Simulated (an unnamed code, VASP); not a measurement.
# Two plane-wave programs on TePb2S

Contents of INCAR:

```
SYSTEM = TePb2S
ALGO     = Normal         ! electronic algorithm
EDIFF    = 1E-6           ! SCF threshold, eV
ENCUT    = 500            ! plane-wave cutoff, eV
GGA_COMPAT= .False.      
ISIF     = 2              ! what is computed and relaxed
ISMEAR   = 0              ! smearing method
LASPH    = .True.         ! aspherical terms in the spheres
LCHARG   = .True.         ! write CHGCAR
LELF     = .True.         ! ELF
LREAL    = .False.        ! projectors in reciprocal space
LVHAR    = .True.       
LWAVE    = .False.        ! write WAVECAR
NBANDS   = 28             ! bands
NELM     = 120            ! most SCF steps
PREC     = Accurate       ! precision mode
SIGMA    = 0.05           ! smearing width, eV
```

The input KPOINTS:

```
k-points
0
Gamma
  9 9 9
  0 0 0
```

The input POSCAR:

```
TePb2S
1.0
    2.1613616598      1.2478627361      7.0396532583
   -2.1613616598      1.2478627361      7.0396532583
    0.0000000000     -2.4957254723      7.0396532583
Te Pb S
1 2 1
Direct
    0.5000000000      0.5000000000      0.5000000000
    0.7207272345      0.7207272345      0.7820320542
    0.2792727655      0.2792727655      0.2179679458
    0.0000000000      0.0000000000      0.0000000000
```

Input for the unnamed code:

```yaml
crystal:
  lattice:
    - [2.1613616598, 1.2478627361, 7.0396532583]
    - [-2.1613616598, 1.2478627361, 7.0396532583]
    - [0.0, -2.4957254723, 7.0396532583]
  atoms:
    - { symbol: Te, position: [0.5, 0.5, 0.5] }
    - { symbol: Pb, position: [0.7207272345, 0.7207272345, 0.7820320542] }
    - { symbol: Pb, position: [0.2792727655, 0.2792727655, 0.2179679458] }
    - { symbol: S, position: [0.0, 0.0, 0.0] }
basis:
  ecutwfc: 420
kpoints:
  mp_grid: { grid: [9, 9, 9] }
hamiltonian:
  xc: lda
  pseudopotentials: { kind: paw }
scf:
  occupations: { method: gaussian, width: 0.05 }
output:
  forces: true
  stress: true
  eigenvalues: true
```

Change from the starting cell: mode 7 frozen in at -0.153 Å and mode 12 at +0.000 Å (largest displacements).

Alike in both runs: task single point; functional LDA; k mesh 9 × 9 × 9; occupations gaussian, width 0.05 eV; no spin polarisation.

```csv
,VASP,unnamed code
version,VASP 6.6.1,unnamed code
potentials or method,"VASP PAW LDA potentials, release 64 (Te, Pb_d, S), cutoff 500 eV","scalar-relativistic, plane waves, PAW"
valence electrons in the cell,40,50
```

```csv
,VASP,unnamed code,unnamed code less VASP
gap on the k mesh at the Fermi level (eV),0.35,0.37,+0.024
least direct gap on the mesh (eV),0.41,0.43,+0.019
pressure (GPa),0.4,0.3,-0.07
"traceless stress, the component that is largest in VASP (GPa)",-0.58,-0.58,+0.003
rms of the force components (eV/Å),0.170,0.168,-0.0025
```

LDA's correlation is that of Perdew and Zunger in VASP and of Perdew and Wang (1992) in the unnamed code. Atom by atom the forces differ by 0.004 eV/Å (rms over components). VASP's potentials hold 40 valence electrons a cell and the unnamed code's 50, so a difference there can come from the potentials and not from the codes.

Spin-orbit coupling is off throughout.

Time and hardware:

- unnamed code: 75 s of wall time on 1 thread of an Arm Neoverse N1, started by `dft run input.yaml --threads 1 --pin off --max-ram 2048MiB --backend cpu --events-out ev --progress --plain --runs-dir out`.

Each run was timed once on a host shared with other jobs, which can slow it. A run may also have computed things that aren't shown. The unnamed code was a development build. These times show the scale of the cost.
